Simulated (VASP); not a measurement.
# La8Ga7O24 (a cell with a defect) in VASP: further runs, part 2 of 2

VASP 6.6.1. Earlier steps stand in the parts before.

## (3) Single point, PBEsol, collinear spin

File INCAR:

```
PREC = Accurate
ENCUT = 520
EDIFF = 1E-6
ISMEAR = -1
SIGMA = 0.05
LREAL = Auto
LASPH = T
NELM = 200
ALGO = Normal
ISIF = 2
LWAVE = F
LCHARG = T
ISPIN = 2
MAGMOM = 0 0 0 0 0 0 0 0 0 0 0 0 0 0 0 0.333 0.333 0 0 0 0 0 0 0.333 0 0 0 0.333 0 0 0 0.333 0 0.333 0 0 0 0 0
LORBIT = 11
LMAXMIX = 6
GGA = PS
LELF = T
LVHAR = T
NBANDS = 190
NELECT = 324.0
ISYM = -1
GGA_COMPAT = F
```

File KPOINTS:

```
explicit points
1
Reciprocal
  0.25000000   0.25000000   0.25000000 1
```

File POSCAR:

```
La8Ga7O24
1.0
    7.7293080000      0.0000000000      0.0000000000
    0.0000000000      7.7293080000      0.0000000000
    0.0000000000      0.0000000000      7.7293080000
La Ga O
8 7 24
Direct
    0.0200890000      0.9891230000      0.0030190000
    0.9949760000      0.0291340000      0.4904270000
    0.0310820000      0.4786370000      0.0105950000
    0.9829290000      0.5095110000      0.4991630000
    0.5169060000      0.9912050000      0.0007380000
    0.4687110000      0.0221110000      0.4892810000
    0.5048310000      0.4715950000      0.0095070000
    0.4797720000      0.5116360000      0.4969450000
    0.2499090000      0.2503760000      0.7499550000
    0.2498910000      0.7503570000      0.2499740000
    0.2499290000      0.7503720000      0.7499620000
    0.7498970000      0.2503550000      0.2499560000
    0.7499190000      0.2503620000      0.7499740000
    0.7499160000      0.7503480000      0.2499810000
    0.7499220000      0.7503800000      0.7499740000
    0.2176620000      0.2222620000      0.9898870000
    0.2820970000      0.2785170000      0.5100140000
    0.2844540000      0.7895070000      0.9984530000
    0.2153980000      0.7112420000      0.5014950000
    0.7838600000      0.2910400000      0.9980220000
    0.7159320000      0.2096570000      0.5019050000
    0.6967570000      0.7186660000      0.9994380000
    0.8030860000      0.7820430000      0.5005010000
    0.9879360000      0.2843410000      0.2867670000
    0.9974200000      0.2816450000      0.7108890000
    0.9974790000      0.7137080000      0.2092300000
    0.0002900000      0.7155680000      0.7978070000
    0.5118500000      0.2163990000      0.2131080000
    0.5023920000      0.2191180000      0.7890070000
    0.5023390000      0.7869840000      0.2907010000
    0.4995640000      0.7852140000      0.7021240000
    0.2146700000      0.9886930000      0.2814820000
    0.2163840000      0.9977790000      0.7118190000
    0.2850910000      0.5120060000      0.2184550000
    0.2834500000      0.5029700000      0.7881040000
    0.7855410000      0.9977870000      0.2104480000
    0.7845910000      0.0003930000      0.7929050000
    0.7142480000      0.5029250000      0.2895350000
    0.7152670000      0.5003400000      0.7070720000
```

Potentials or basis: VASP PAW PBE potentials, release 64 (La, Ga_d, O).

On the command line:

```sh
> cat potpaw_PBE.64/La/POTCAR potpaw_PBE.64/Ga_d/POTCAR potpaw_PBE.64/O/POTCAR > POTCAR
> mpirun -np 1 vasp_std > vasp.out
```

It took 16 min on 1 thread of Intel Xeon 8259CL, shared host; peak memory 0.75 GiB.

The run converged. Its results:

```
Free energy                                           : -286.7546 eV
Largest force                                         : 0.126 eV/Å
Net moment                                            : 1.81 μB per cell
Site moments                                          : La -0.00; Ga +0.01, +0.00, -0.00 (each value once); O +0.12, +0.05, +0.04, +0.03, +0.17, +0.02, +0.15 (each value once) μB
Valence electrons inside the program's atomic spheres : La 8.58, 8.60 (each value once); Ga 11.88, 11.87, 11.78, 11.76, 11.71 (each value once); O 4.99, 5.04, 5.03, 4.98, 5.02 (each value once)
```

Forces on the atoms (eV/Å):
```
La   0.083  0.035  0.054
La   0.088  0.004 -0.052
La   0.097 -0.055  0.059
La   0.065 -0.023 -0.039
La  -0.063  0.023  0.039
La  -0.098  0.054 -0.058
La  -0.090 -0.003  0.054
La  -0.086 -0.038 -0.054
Ga   0.000  0.002  0.001
Ga   0.001  0.003  0.000
Ga  -0.001  0.003  0.000
Ga  -0.001  0.002  0.001
Ga  -0.002  0.002 -0.002
Ga   0.000  0.004 -0.002
Ga   0.001  0.001  0.000
O   -0.030  0.010 -0.015
O    0.035 -0.009  0.015
O   -0.001  0.052 -0.056
O    0.000 -0.056  0.055
O    0.026  0.025 -0.008
O   -0.024 -0.026  0.009
O   -0.001 -0.002 -0.016
O    0.001  0.001  0.016
O   -0.002  0.006  0.015
O   -0.054  0.024 -0.018
O   -0.053 -0.034 -0.016
O   -0.034 -0.017  0.014
O    0.002 -0.008 -0.013
O    0.055 -0.026  0.018
O    0.053  0.033  0.017
O    0.033  0.015 -0.015
O   -0.002  0.039  0.050
O   -0.023 -0.030 -0.024
O    0.003 -0.036 -0.049
O    0.023  0.029  0.023
O   -0.012 -0.022 -0.018
O   -0.008 -0.020  0.013
O    0.013  0.021  0.015
O    0.006  0.020 -0.015
```

Levels at points of the mesh, in eV from the Fermi level:
Spin up:
| k point | band 161 | band 162 | band 163 | band 164 | band 165 | band 166 |
| --- | --- | --- | --- | --- | --- | --- |
| (0.25, 0.25, 0.25) | -0.21 | -0.19 | -0.15 | 4.79 | 4.83 | 4.84 |
Spin down:
| k point | band 158 | band 159 | band 160 | band 161 | band 162 | band 163 | band 164 | band 165 |
| --- | --- | --- | --- | --- | --- | --- | --- | --- |
| (0.25, 0.25, 0.25) | -0.27 | -0.13 | -0.10 | -0.08 | 0.03 | 0.11 | 4.80 | 4.84 |

Caveat: the cell carries a net charge on a neutralising background, which shifts energy and pressure; the cell is charged against a uniform background, so pressure and absolute levels hang on convention; a moment this small can come from the mesh or the smearing; the PAW data sets were made with another functional, which shifts forces and pressure a little; spin-orbit coupling is left out, which moves the levels of the heavy elements.

## (4) Single point, PBEsol, collinear spin

File INCAR:

```
ALGO = Normal
EDIFF = 1E-6
ENCUT = 520
GGA = PS
GGA_COMPAT = F
ISIF = 2
ISMEAR = -1
ISPIN = 2
ISYM = -1
LASPH = T
LCHARG = F
LMAXMIX = 6
LORBIT = 11
LREAL = Auto
LWAVE = F
MAGMOM = 0 0 0 0 0 0 0 0 0 0 0 0 0 0 0 0.167 0.167 0 0 0 0 0 0 0.167 0 0 0 0.167 0 0 0 0.167 0 0.167 0 0 0 0 0
NBANDS = 190
NELECT = 325.0
NELM = 200
PREC = Accurate
SIGMA = 0.05
```

KPOINTS is that of step 3.

File POSCAR:

```
La8Ga7O24
1.0
    7.7293080000      0.0000000000      0.0000000000
    0.0000000000      7.7293080000      0.0000000000
    0.0000000000      0.0000000000      7.7293080000
La Ga O
8 7 24
Direct
    0.0221130000      0.9895010000      0.0043100000
    0.9942820000      0.0298550000      0.4897530000
    0.0349370000      0.4767880000      0.0128060000
    0.9824570000      0.5097690000      0.4988750000
    0.5172580000      0.9910400000      0.0010860000
    0.4648360000      0.0238860000      0.4871260000
    0.5057040000      0.4711240000      0.0100590000
    0.4776150000      0.5109950000      0.4955090000
    0.2498990000      0.2503400000      0.7500380000
    0.2499110000      0.7503130000      0.2499680000
    0.2499120000      0.7503410000      0.7499520000
    0.7498910000      0.2503940000      0.2499610000
    0.7498780000      0.2503660000      0.7499540000
    0.7499400000      0.7504060000      0.2499900000
    0.7499070000      0.7504060000      0.7499180000
    0.2147350000      0.2209790000      0.9873260000
    0.2849890000      0.2796290000      0.5127000000
    0.2822560000      0.7958220000      0.9975430000
    0.2176680000      0.7047660000      0.5023880000
    0.7879670000      0.2916610000      0.9979190000
    0.7117570000      0.2091910000      0.5020050000
    0.6964870000      0.7184490000      0.9992850000
    0.8034550000      0.7824110000      0.5006250000
    0.9870190000      0.2829970000      0.2888520000
    0.9960400000      0.2823020000      0.7074580000
    0.9965260000      0.7111060000      0.2099650000
    0.9997870000      0.7113210000      0.7971240000
    0.5127450000      0.2178960000      0.2110930000
    0.5037300000      0.2184210000      0.7925190000
    0.5033510000      0.7895280000      0.2899930000
    0.5000190000      0.7893880000      0.7027960000
    0.2140080000      0.9873740000      0.2858840000
    0.2132440000      0.9961790000      0.7087360000
    0.2859940000      0.5132680000      0.2140430000
    0.2866000000      0.5045130000      0.7912400000
    0.7859620000      0.9975370000      0.2099740000
    0.7867340000      0.9997530000      0.7941890000
    0.7138020000      0.5032700000      0.2899380000
    0.7130230000      0.5010230000      0.7057180000
```

Potentials or basis: VASP PAW PBE potentials, release 64 (La, Ga_d, O).

On the command line:

```sh
> cat potpaw_PBE.64/La/POTCAR potpaw_PBE.64/Ga_d/POTCAR potpaw_PBE.64/O/POTCAR > POTCAR
> mpirun -np 1 vasp_std > vasp.out
```

OUTCAR:

```text
EDIFF = 1E-6
   ENCUT = 520
   GGA = PS
   ISIF = 2
   ISMEAR = -1
   ISPIN = 2
   ISYM = -1
   LASPH = T
   LORBIT = 11
   LREAL = Auto
   NELECT = 325.0
   NELM = 200
   PREC = Accurate

 ion  position               nearest neighbor table
   1  0.022  0.990  0.004-  16 2.33  36 2.42  37 2.44  18 2.51  32 2.63  26 2.68  27 2.69  33 2.72
                            10 3.18  11 3.22
   2  0.994  0.030  0.490-  32 2.34  33 2.41  23 2.42  24 2.50  25 2.58  21 2.59  36 2.71  12 3.15
                            13 3.24   9 3.29   6 3.64
   3  0.035  0.477  0.013-  26 2.39  20 2.39  16 2.42  27 2.48  34 2.50  35 2.60  24 2.63  25 2.81
                             9 3.15  10 3.25   7 3.64
   4  0.982  0.510  0.499-  19 2.36  25 2.39  24 2.39  23 2.52  39 2.63  38 2.63  26 2.72  27 2.79
                            14 3.22  15 3.23
   5  0.517  0.991  0.001-  18 2.36  29 2.39  28 2.39  22 2.52  37 2.63  36 2.63  30 2.72  31 2.79
                            14 3.22  15 3.23
   6  0.465  0.024  0.487-  30 2.39  21 2.39  17 2.42  31 2.48  32 2.50  33 2.60  28 2.63  29 2.81
                             9 3.15  10 3.25   2 3.64
   7  0.506  0.471  0.010-  34 2.34  35 2.41  22 2.42  28 2.50  29 2.58  20 2.59  38 2.71  12 3.15
                            13 3.24   9 3.30   3 3.64
   8  0.478  0.511  0.496-  17 2.33  38 2.42  39 2.44  19 2.51  34 2.63  30 2.68  31 2.69  35 2.72
                            10 3.18  11 3.22
   9  0.250  0.250  0.750-  16 1.87  17 1.87  29 2.00  25 2.00  33 2.01  35 2.01   3 3.15   6 3.15
[... 9 lines left out ...]
  14  0.750  0.750  0.250-  30 1.95  26 1.95  36 1.95  38 1.96  23 2.00  22 2.00   4 3.22   5 3.22

  15  0.750  0.750  0.750-  37 1.98  39 1.98  23 1.99  22 1.99  31 1.99  27 1.99   4 3.23   5 3.23

  16  0.215  0.221  0.987-   9 1.87   1 2.33   3 2.42
  17  0.285  0.280  0.513-   9 1.87   8 2.33   6 2.42
  18  0.282  0.796  0.998-  11 1.96  10 2.00   5 2.36   1 2.51
  19  0.218  0.705  0.502-  11 1.96  10 2.00   4 2.36   8 2.51
  20  0.788  0.292  0.998-  13 1.97  12 2.00   3 2.39   7 2.59
  21  0.712  0.209  0.502-  13 1.96  12 2.00   6 2.39   2 2.59
  22  0.696  0.718  0.999-  15 1.99  14 2.00   7 2.42   5 2.52
  23  0.803  0.782  0.501-  15 1.99  14 2.00   2 2.42   4 2.52
  24  0.987  0.283  0.289-  12 1.87   4 2.39   2 2.50   3 2.63
  25  0.996  0.282  0.707-  13 1.95   9 2.00   4 2.39   2 2.58   3 2.81
  26  0.997  0.711  0.210-  14 1.95  10 2.01   3 2.39   1 2.68   4 2.72
  27  1.000  0.711  0.797-  15 1.99  11 1.99   3 2.48   1 2.69   4 2.79
  28  0.513  0.218  0.211-  12 1.87   5 2.39   7 2.50   6 2.63
  29  0.504  0.218  0.793-  13 1.95   9 2.00   5 2.39   7 2.58   6 2.81
  30  0.503  0.790  0.290-  14 1.95  10 2.01   6 2.39   8 2.68   5 2.72
  31  0.500  0.789  0.703-  15 1.99  11 1.99   6 2.48   8 2.69   5 2.79
  32  0.214  0.987  0.286-  10 1.87   2 2.34   6 2.50   1 2.63
  33  0.213  0.996  0.709-  11 1.95   9 2.01   2 2.41   6 2.60   1 2.72
  34  0.286  0.513  0.214-  10 1.87   7 2.34   3 2.50   8 2.63
  35  0.287  0.505  0.791-  11 1.95   9 2.01   7 2.41   3 2.60   8 2.72
  36  0.786  0.998  0.210-  14 1.95  12 2.00   1 2.42   5 2.63   2 2.71
  37  0.787  1.000  0.794-  15 1.98  13 1.99   1 2.44   5 2.63
  38  0.714  0.503  0.290-  14 1.96  12 2.00   8 2.42   4 2.63   7 2.71
  39  0.713  0.501  0.706-  15 1.98  13 1.99   8 2.44   4 2.63

IMPORTANT INFORMATION: All symmetrisations will be switched off!
NOSYMM: (Re-)initialisation of all symmetry stuff for point group C_1.

----------------------------------------------------------------------------------------

                                     Primitive cell

  volume of cell :     461.7659

  direct lattice vectors                    reciprocal lattice vectors
     7.729308000  0.000000000  0.000000000     0.129377688  0.000000000  0.000000000
     0.000000000  7.729308000  0.000000000     0.000000000  0.129377688  0.000000000
     0.000000000  0.000000000  7.729308000     0.000000000  0.000000000  0.129377688

  length of vectors
[... 139 lines left out ...]
   GGA     = PS    functional components
   LHFCALC =     F    Hartree Fock is set to
   AEXX    =    0.0000 exact exchange contribution
   IVDW    =     0    specifies the selected vdW correction
   LEPSILON=     F    determine dielectric tensor
   LRPA    =     F    only Hartree local field effects (RPA)
 spin polarized calculation
  energy-cutoff  :      520.00
  volume of cell :      461.77
 maximum number of plane-waves:     12452
 NGX is ok and might be reduce to    60
   NGX = 29   NGY = 29   NGZ = 29

 number of electron     323.0000000 magnetization       1.0020000

 number of electron     324.9999937 magnetization      -0.5928943

 Free energy of the ion-electron system (eV)
  ---------------------------------------------------
  ext. energy  EPLUGINS =         0.00000000
  ---------------------------------------------------
  free energy    TOTEN  =      -280.32477571 eV

  energy without entropy =     -280.21488091  energy(sigma->0) =     -280.26982831

 E-fermi :   6.4887     XC(G=0): -11.9992

 val. band max:        6.3942152723   @ k =   0.2500   0.2500   0.2500
 cond. band min:       6.5052122610   @ k =   0.2500   0.2500   0.2500
 fundamental gap:      0.1109969888
 Fermi energy:         6.4886909503

 spin component 1

 k-point     1 :       0.2500    0.2500    0.2500
  band No.  band energies     occupation
      1     -23.4590      1.00000
      2     -23.4248      1.00000
      3     -23.3984      1.00000
      4     -23.3697      1.00000
      5     -23.3429      1.00000
      6     -23.3237      1.00000
[... 166 lines left out ...]
    173      11.4911      0.00000
    174      11.5083      0.00000
 Fermi energy:         6.4886909503

 spin component 2

 k-point     1 :       0.2500    0.2500    0.2500
  band No.  band energies     occupation
      1     -23.4592      1.00000
      2     -23.4250      1.00000
      3     -23.3985      1.00000
      4     -23.3697      1.00000
      5     -23.3430      1.00000
      6     -23.3236      1.00000
[... 166 lines left out ...]
    173      11.4901      0.00000
    174      11.5080      0.00000
 [bands above 174 left out]

------------------------ aborting loop because EDIFF is reached ----------------------------------------

  FORCE on cell =-STRESS in cart. coord.  units (eV):
  Direction    XX          YY          ZZ          XY          YZ          ZX
  --------------------------------------------------------------------------------------
  -------------------------------------------------------------------------------------
  Total       35.9267928     35.5073043     35.4896362     -0.9762135      0.1969982     -1.6938886
  in kB      124.6542789    123.1987906    123.1374879     -3.3871433      0.6835195     -5.8772420
  external PRESSURE =     123.6635191 kB  Pullay stress =       0.0000000 kB

 VOLUME and BASIS-vectors are now :
 -----------------------------------------------------------------------------
  energy-cutoff  :      520.00
  volume of cell :      461.77
      direct lattice vectors                 reciprocal lattice vectors
     7.729308000  0.000000000  0.000000000     0.129377688  0.000000000  0.000000000
     0.000000000  7.729308000  0.000000000     0.000000000  0.129377688  0.000000000
     0.000000000  0.000000000  7.729308000     0.000000000  0.000000000  0.129377688

 POSITION                                       TOTAL-FORCE (eV/Angst)
 -----------------------------------------------------------------------------------
      0.17092      7.64816      0.03331        -0.031064      0.050355      0.058705
      7.68511      0.23076      3.78545        -0.011391      0.046842     -0.069783
      0.27004      3.68524      0.09898         0.014182     -0.038704      0.046322
      7.59371      3.94016      3.85596        -0.008986     -0.076646     -0.078059
      3.99805      7.66005      0.00839         0.009526      0.076252      0.081681
      3.59286      0.18462      3.76515        -0.006272      0.033975     -0.045815
[... 31 lines left out ...]
      5.51720      3.88993      2.24102        -0.057380      0.064491      0.025120
      5.51117      3.87256      5.45471        -0.019194     -0.014656     -0.012281
 -----------------------------------------------------------------------------------
    total drift:                                0.003642      0.021231     -0.000359

  FREE ENERGIE OF THE ION-ELECTRON SYSTEM (eV)
  ---------------------------------------------------
  free  energy   TOTEN  =      -280.3247757062 eV

  energy  without entropy=     -280.2148809140  energy(sigma->0) =     -280.26982831

 total charge

# of ion       s       p       d       f       tot
--------------------------------------------------
    1        2.033   5.694   0.648   0.246   8.621
    2        2.036   5.694   0.662   0.250   8.642
    3        2.037   5.695   0.661   0.250   8.643
    4        2.034   5.693   0.660   0.248   8.636
    5        2.034   5.693   0.660   0.248   8.636
    6        2.037   5.695   0.661   0.250   8.643
[... 31 lines left out ...]
   38        1.557   3.487   0.000   0.000   5.045
   39        1.554   3.481   0.000   0.000   5.035
--------------------------------------------------
tot         58.529 134.708  77.462   1.988 272.686

 magnetization (x)

# of ion       s       p       d       f       tot
--------------------------------------------------
    1        0.000  -0.001   0.001  -0.000   0.001
    2        0.000  -0.001   0.001   0.000   0.001
    3        0.000  -0.001   0.001   0.000   0.000
    4        0.000  -0.001   0.001   0.000   0.001
    5        0.000  -0.001   0.001   0.000   0.001
    6        0.000  -0.001   0.001   0.000   0.000
[... 31 lines left out ...]
   38       -0.000  -0.024   0.000   0.000  -0.024
   39       -0.000  -0.005   0.000   0.000  -0.005
--------------------------------------------------
tot         -0.001  -0.504  -0.015   0.001  -0.519
```

Run time: 14 min. Hardware: 1 thread of Intel Xeon 8259CL, shared host; peak memory 0.76 GiB.

Results:

```
Free energy                                           : -280.3248 eV
Largest force                                         : 0.112 eV/Å
Net moment                                            : -0.59 μB per cell
Site moments                                          : La +0.00; Ga -0.00, -0.01, +0.00 (each value once); O -0.03, -0.01, -0.02, -0.08, -0.04 (each value once) μB
Valence electrons inside the program's atomic spheres : La 8.62, 8.64 (each value once); Ga 11.89, 11.88, 11.79, 11.78, 11.72 (each value once); O 5.02, 5.05, 5.04, 5.00, 5.03 (each value once)
```

Forces in eV/Å, atoms in the order of the input:
```
La  -0.031  0.050  0.059
La  -0.011  0.047 -0.070
La   0.014 -0.039  0.046
La  -0.009 -0.077 -0.078
La   0.010  0.076  0.082
La  -0.006  0.034 -0.046
La   0.005 -0.051  0.073
La   0.034 -0.046 -0.058
Ga   0.001  0.004 -0.001
Ga   0.003  0.003  0.001
Ga   0.001  0.000 -0.001
Ga  -0.001  0.003  0.000
Ga   0.000  0.002  0.000
Ga  -0.002  0.001  0.000
Ga  -0.002  0.002  0.001
O    0.001 -0.041  0.006
O   -0.006  0.036 -0.010
O    0.001  0.025 -0.023
O   -0.006 -0.024  0.022
O   -0.002  0.016 -0.063
O    0.004 -0.022  0.064
O   -0.024 -0.004 -0.012
O    0.027  0.008  0.012
O   -0.002  0.046  0.039
O   -0.013  0.016 -0.010
O    0.011  0.009 -0.001
O    0.005  0.009  0.021
O    0.003 -0.051 -0.038
O    0.016 -0.016  0.009
O   -0.013 -0.004 -0.001
O   -0.003 -0.009 -0.022
O   -0.026 -0.019 -0.020
O   -0.003  0.023 -0.017
O    0.020  0.021  0.019
O    0.000 -0.027  0.016
O    0.062 -0.066 -0.025
O    0.021  0.014  0.013
O   -0.057  0.064  0.025
O   -0.019 -0.015 -0.012
```

Levels at points of the mesh, in eV from the Fermi level:
Spin up:
```csv
k point,band 160,band 161,band 162,band 163,band 164,band 165
"(0.25, 0.25, 0.25)",-0.18,-0.16,-0.09,0.02,4.76,4.79
```
Spin down:
```
           k point  band 161  band 162  band 163  band 164  band 165  band 166
(0.25, 0.25, 0.25)     -0.19     -0.15     -0.10      4.75      4.79      4.82
```

Caveat: the cell carries a net charge on a neutralising background, which shifts energy and pressure; the cell is charged against a uniform background, so pressure and absolute levels hang on convention; the PAW data sets were made with another functional, which shifts forces and pressure a little; spin-orbit coupling is left out, which moves the levels of the heavy elements.
